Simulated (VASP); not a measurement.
# Ag (Fm-3m) in VASP: notebook

Ag is run at these levels: PBEsol; tasks: single point.

Program: VASP 6.6.1. These are calculated values, not measurements. Logs are shortened: lines on timing, memory, paths and dates and some standing lists are left out, and cuts for length are marked.

### Step 1. The cell of the first run

It takes space group Fm-3m (No. 225, cubic). The conventional cell has a = 4.054 Å, b = 4.054 Å, c = 4.054 Å, α = 90.00°, β = 90.00°, γ = 90.00°. Within 3.8 Å of Ag (site symmetry m-3m) lie 12 Ag at 2.87 Å.

### Step 2. Single point, PBEsol (16.66 Å³/atom)

File INCAR:

```
SYSTEM = Ag
PREC = Accurate
ENCUT = 500
EDIFF = 1E-6
ISMEAR = 0
SIGMA = 0.05
LREAL = .False.
LASPH = .True.
NELM = 120
ALGO = Normal
ISIF = 2
LWAVE = .False.
LCHARG = .False.
GGA = PS
NBANDS = 12
GGA_COMPAT = .False.
```

File KPOINTS:

```
regular mesh
0
Gamma
  18 18 18
  0 0 0
```

File POSCAR:

```
Ag
1.0
    0.0000000000      2.0271093284      2.0271093284
    2.0271093284      0.0000000000      2.0271093284
    2.0271093284      2.0271093284      0.0000000000
Ag
1
Direct
    0.0000000000      0.0000000000      0.0000000000
```

Potentials or basis: VASP PAW PBE potentials, release 64 (Ag).

Command:

```
cat potpaw_PBE.64/Ag/POTCAR > POTCAR
mpirun -np 1 vasp_std > vasp.out
```

OUTCAR:

```text
SYSTEM = Ag
   PREC = Accurate
   ENCUT = 500
   EDIFF = 1E-6
   ISMEAR = 0
   LREAL = .False.
   LASPH = .True.
   NELM = 120
   ISIF = 2
   GGA = PS

 ion  position               nearest neighbor table
   1  0.000  0.000  0.000-

  LATTYP: Found a face centered cubic cell.
 ALAT       =     4.0542186568

  Lattice vectors:

 A1 = (   0.0000000000,   2.0271093284,   2.0271093284)
 A2 = (   2.0271093284,   0.0000000000,   2.0271093284)
 A3 = (   2.0271093284,   2.0271093284,   0.0000000000)

Analysis of symmetry for initial positions (statically):
=====================================================================
 Subroutine PRICEL returns:
 Original cell was already a primitive cell.

 Routine SETGRP: Setting up the symmetry group for a
 face centered cubic supercell.

 Subroutine GETGRP returns: Found 48 space group operations
 (whereof 48 operations were pure point group operations)
 out of a pool of 48 trial point group operations.

The static configuration has the point symmetry O_h .

Analysis of symmetry for dynamics (positions and initial velocities):
=====================================================================
 Subroutine PRICEL returns:
 Original cell was already a primitive cell.

 Routine SETGRP: Setting up the symmetry group for a
 face centered cubic supercell.

 Subroutine GETGRP returns: Found 48 space group operations
 (whereof 48 operations were pure point group operations)
 out of a pool of 48 trial point group operations.

The dynamic configuration has the point symmetry O_h .

 Subroutine INISYM returns: Found 48 space group operations
 (whereof 48 operations are pure point group operations),
 and found     1 'primitive' translations

----------------------------------------------------------------------------------------

                                     Primitive cell

  volume of cell :      16.6595

  direct lattice vectors                    reciprocal lattice vectors
     0.000000000  2.027109328  2.027109328    -0.246656652  0.246656652  0.246656652
     2.027109328  0.000000000  2.027109328     0.246656652 -0.246656652  0.246656652
     2.027109328  2.027109328  0.000000000     0.246656652  0.246656652 -0.246656652

  length of vectors
     2.866765505  2.866765505  2.866765505     0.427221853  0.427221853  0.427221853

  position of ions in fractional coordinates (direct lattice)
     0.000000000  0.000000000  0.000000000

  ion indices of the primitive-cell ions
   primitive index   ion index
                 1           1

----------------------------------------------------------------------------------------

 KPOINTS: regular mesh

Automatic generation of k-mesh.
 Grid dimensions read from file:
 generate k-points for:   18   18   18

 Generating k-lattice:

  Cartesian coordinates                     Fractional coordinates (reciprocal lattice)
    -0.013703147  0.013703147  0.013703147     0.055555556  0.000000000  0.000000000
     0.013703147 -0.013703147  0.013703147     0.000000000  0.055555556  0.000000000
     0.013703147  0.013703147 -0.013703147     0.000000000  0.000000000  0.055555556

  Length of vectors
     0.023734547  0.023734547  0.023734547

  Shift w.r.t. Gamma in fractional coordinates (k-lattice)
     0.000000000  0.000000000  0.000000000

 Subroutine IBZKPT returns following result:
 ===========================================

 Found    195 irreducible k-points:

 Following reciprocal coordinates:
            Coordinates               Weight
  0.000000  0.000000  0.000000      1.000000
  0.055556  0.000000  0.000000      8.000000
  0.111111  0.000000  0.000000      8.000000
  0.166667  0.000000  0.000000      8.000000
  0.222222  0.000000  0.000000      8.000000
  0.277778  0.000000  0.000000      8.000000
[... 16 lines left out ...]
 -0.277778  0.055556  0.000000     24.000000
 -0.222222  0.055556  0.000000     24.000000
 [... further k-points ...]
   k-points           NKPTS =    195   k-points in BZ     NKDIM =    195   number of bands    NBANDS=     12
   number of dos      NEDOS =    301   number of ions     NIONS =      1
   total plane-waves  NPLWV =  13824
   dimension x,y,z NGX =    24 NGY =   24 NGZ =   24
   dimension x,y,z NGXF=    48 NGYF=   48 NGZF=   48
   ions per type =               1
   NGX,Y,Z   is equivalent  to a cutoff of  13.92, 13.92, 13.92 a.u.
   NGXF,Y,Z  is equivalent  to a cutoff of  27.84, 27.84, 27.84 a.u.
 SYSTEM =  Ag
   PREC   = accura    normal or accurate (medium, high low for compatibility)
   ISTART =      0    job   : 0-new  1-cont  2-samecut
   ICHARG =      2    charge: 1-file 2-atom 10-const
   ISPIN  =      1    spin polarized calculation?
   LNONCOLLINEAR =      F non collinear calculations
   LSORBIT =      F    spin-orbit coupling
   LASPH  =      T    aspherical Exc in radial PAW
   ENCUT  =  500.0 eV  36.75 Ry    6.06 a.u.   5.23  5.23  5.23*2*pi/ulx,y,z
   NELM   =    120;   NELMIN=  2; NELMDL= -5     # of ELM steps
   EDIFF  = 0.1E-05   stopping-criterion for ELM
   LREAL  =      F    real-space projection
   EDIFFG = 0.1E-04   stopping-criterion for IOM
   NSW    =      0    number of steps for IOM
   IBRION =     -1    ionic relax: 0-MD 1-quasi-New 2-CG
   NFREE  =      0    steps in history (QN), initial steepest desc. (CG)
   ISIF   =      2    stress and relaxation
   ISYM   =      2    0-nonsym 1-usesym 2-fastsym
   POTIM  = 0.5000    time-step for ionic-motion
   TEBEG  =    0.0;   TEEND  =   0.0 temperature during run
   PSTRESS=    0.0 pullay stress
   NELECT =      11.0000    total number of electrons
   NUPDOWN=      -1.0000    fix difference up-down
   EMIN   =  10.00;   EMAX   =-10.00  energy-range for DOS
   EFERMI =   0.00;   METHOD = LEGACY
   ISMEAR =     0;   SIGMA  =   0.05  broadening in eV -4-tet -1-fermi 0-gaus
   EFERMI_NEDOS =   21; number of points for ismear=-14 and -15
   IALGO  =     38    algorithm
   IMIX   =      4    mixing-type and parameters
     AMIX     =   0.40;   BMIX     =  1.00
     AMIX_MAG =   1.60;   BMIX_MAG =  1.00
  volume/ion in A,a.u.               =      16.66       112.42
  Fermi-wavevector in a.u.,A,eV,Ry     =   1.425559  2.693916 27.650014  2.032219
  Thomas-Fermi vector in A             =   2.545930
   LORBIT       =      0    0 simple, 1 ext, 2 COOP (PROOUT), +10 PAW based schemes
   GGA     = PS    functional components
   LHFCALC =     F    Hartree Fock is set to
   AEXX    =    0.0000 exact exchange contribution
   IVDW    =     0    specifies the selected vdW correction
   LEPSILON=     F    determine dielectric tensor
   LRPA    =     F    only Hartree local field effects (RPA)
 non-spin polarized calculation
 Gauss-broadening in eV      SIGMA  =   0.05
  energy-cutoff  :      500.00
  volume of cell :       16.66
 maximum number of plane-waves:       444
 NGX is ok and might be reduce to    24

 number of electron      11.0000001 magnetization

 Free energy of the ion-electron system (eV)
  ---------------------------------------------------
  ext. energy  EPLUGINS =         0.00000000
  ---------------------------------------------------
  free energy    TOTEN  =        -3.31164524 eV

  energy without entropy =       -3.31122497  energy(sigma->0) =       -3.31143511

 E-fermi :   8.4840     XC(G=0): -12.5509

 val. band max:        8.4653605681   @ k =   0.5000   0.1667   0.0556
 cond. band min:       8.6560444231   @ k =   0.5000   0.3333   0.1111
 fundamental gap:      0.1906838550
 Fermi energy:         8.4840337817

 k-point     1 :       0.0000    0.0000    0.0000
  band No.  band energies     occupation
      1       0.5542      2.00000
      2       3.7032      2.00000
      3       3.7032      2.00000
      4       3.7032      2.00000
      5       4.7939      2.00000
      6       4.7939      2.00000
      7      24.5917      0.00000
      8      28.3017      0.00000
      9      28.3017      0.00000
     10      28.3017      0.00000
     11      33.1802      0.00000
     12      34.4615      0.00000

 k-point     2 :       0.0556    0.0000    0.0000
  band No.  band energies     occupation
      1       0.6528      2.00000
      2       3.6790      2.00000
      3       3.7314      2.00000
      4       3.7314      2.00000
      5       4.7827      2.00000
      6       4.7827      2.00000
      7      24.6228      0.00000
      8      27.4616      0.00000
      9      28.3505      0.00000
     10      28.3505      0.00000
     11      33.3463      0.00000
     12      34.3300      0.00000

 k-point     3 :       0.1111    0.0000    0.0000
  band No.  band energies     occupation
      1       0.9382      2.00000
      2       3.6218      2.00000
      3       3.8048      2.00000
      4       3.8048      2.00000
      5       4.7605      2.00000
      6       4.7605      2.00000
      7      24.4349      0.00000
      8      26.0175      0.00000
      9      28.4727      0.00000
     10      28.4727      0.00000
     11      32.4962      0.00000
     12      33.8871      0.00000
[... 286 lines left out ...]
 k-point    23 :      -0.2778    0.0556    0.0000
  band No.  band energies     occupation
      1       2.1914      2.00000
      2       3.8392      2.00000
      3       3.9063      2.00000
      4       4.2920      2.00000
      5       4.9403      2.00000
      6       5.4412      2.00000
      7      18.1072      0.00000
      8      24.5657      0.00000
      9      26.8430      0.00000
     10      29.3441      0.00000
     11      31.0273      0.00000
     12      31.2780      0.00000

 k-point    24 :      -0.2222    0.0556    0.0000
  band No.  band energies     occupation
      1       2.0161      2.00000
      2       3.6864      2.00000
      3       3.9598      2.00000
      4       3.9692      2.00000
      5       4.7402      2.00000
      6       5.1192      2.00000
      7      20.2654      0.00000
      8      24.8876      0.00000
      9      27.3881      0.00000
     10      30.0342      0.00000
     11      30.5036      0.00000
     12      31.5515      0.00000

 [... further k-points ...]

------------------------ aborting loop because EDIFF is reached ----------------------------------------

  FORCE on cell =-STRESS in cart. coord.  units (eV):
  Direction    XX          YY          ZZ          XY          YZ          ZX
  --------------------------------------------------------------------------------------
  -------------------------------------------------------------------------------------
  Total       -0.0171321     -0.0171321     -0.0171321     -0.0000000      0.0000000      0.0000000
  in kB       -1.6476300     -1.6476300     -1.6476300     -0.0000000      0.0000000      0.0000000
  external PRESSURE =      -1.6476300 kB  Pullay stress =       0.0000000 kB

 VOLUME and BASIS-vectors are now :
 -----------------------------------------------------------------------------
  energy-cutoff  :      500.00
  volume of cell :       16.66
      direct lattice vectors                 reciprocal lattice vectors
     0.000000000  2.027109328  2.027109328    -0.246656652  0.246656652  0.246656652
     2.027109328  0.000000000  2.027109328     0.246656652 -0.246656652  0.246656652
     2.027109328  2.027109328  0.000000000     0.246656652  0.246656652 -0.246656652

 POSITION                                       TOTAL-FORCE (eV/Angst)
 -----------------------------------------------------------------------------------
      0.00000      0.00000      0.00000         0.000000     -0.000000      0.000000
 -----------------------------------------------------------------------------------
    total drift:                               -0.000000      0.000000     -0.000000

  FREE ENERGIE OF THE ION-ELECTRON SYSTEM (eV)
  ---------------------------------------------------
  free  energy   TOTEN  =        -3.3116452443 eV

  energy  without entropy=       -3.3112249659  energy(sigma->0) =       -3.31143511
```

It took 25 s on 1 thread of Intel Xeon 8481C, shared host; peak memory 0.16 GiB.

What came out:

| Item | Value |
| --- | --- |
| Free energy | -3.3116 eV |
| Pressure | -0.2 GPa |
| Band gap on the k mesh | zero (an odd number of electrons rules out a gap without spin polarisation) |

Levels at points of the mesh, in eV from the Fermi level:
```tsv
k point	band 4	band 5	band 6	band 7	band 8	band 9
(0.00, 0.00, 0.00)	-4.78	-3.69	-3.69	16.11	19.82	19.82
(0.50, 0.00, 0.00)	-2.86	-2.86	-0.45	3.79	15.34	18.12
(0.50, 0.50, 0.00)	-2.64	-2.64	1.59	6.97	10.79	10.79
```

Caveat: the PAW data sets were made with another functional, which shifts forces and pressure a little.

### Step 3. Single point, PBEsol (16.77 Å³/atom)

This run uses another cell than the first one, of 16.77 Å³/atom.

File INCAR:

```
PREC = Accurate ; ENCUT = 500
EDIFF = 1E-6 ; ISMEAR = 0
SIGMA = 0.05 ; LREAL = False
LASPH = True ; NELM = 120
ALGO = Normal ; ISIF = 2
LWAVE = False ; LCHARG = True
GGA = PS ; LELF = True
LVHAR = True ; NBANDS = 12
GGA_COMPAT = False
```

File KPOINTS:

```
regular mesh
0
Gamma
  18 18 18
```

File POSCAR:

```
Ag
1.0
    0.0000000000      2.0316619449      2.0316619449
    2.0316619449      0.0000000000      2.0316619449
    2.0316619449      2.0316619449      0.0000000000
Ag
1
Direct
    0.0000000000      0.0000000000      0.0000000000
```

Potentials or basis: VASP PAW PBE potentials, release 64 (Ag).

Command:

```
cat potpaw_PBE.64/Ag/POTCAR > POTCAR
mpirun -np 1 vasp_std > vasp.out
```

Wall time 24 s (1 thread of Intel Xeon 8481C, shared host); peak memory 0.16 GiB.

The run converged. Its results:

- Free energy: -3.3113 eV
- Pressure: -0.9 GPa
- Band gap on the k mesh: zero (an odd number of electrons rules out a gap without spin polarisation)

Levels at points of the mesh, in eV from the Fermi level:
```tsv
k point	band 3	band 4	band 5	band 6	band 7	band 8	band 9	band 10
(0.00, 0.00, 0.00)	-4.75	-4.75	-3.68	-3.68	16.10	19.77	19.77	19.77
(0.50, 0.00, 0.00)	-4.78	-2.85	-2.85	-0.43	3.75	15.33	18.06	18.06
(0.50, 0.50, 0.00)	-2.88	-2.64	-2.64	1.60	6.92	10.76	10.76	17.44
```

Caveat: the PAW data sets were made with another functional, which shifts forces and pressure a little.

The gap in the log of VASP goes by the Fermi energy; the results here count the filled bands.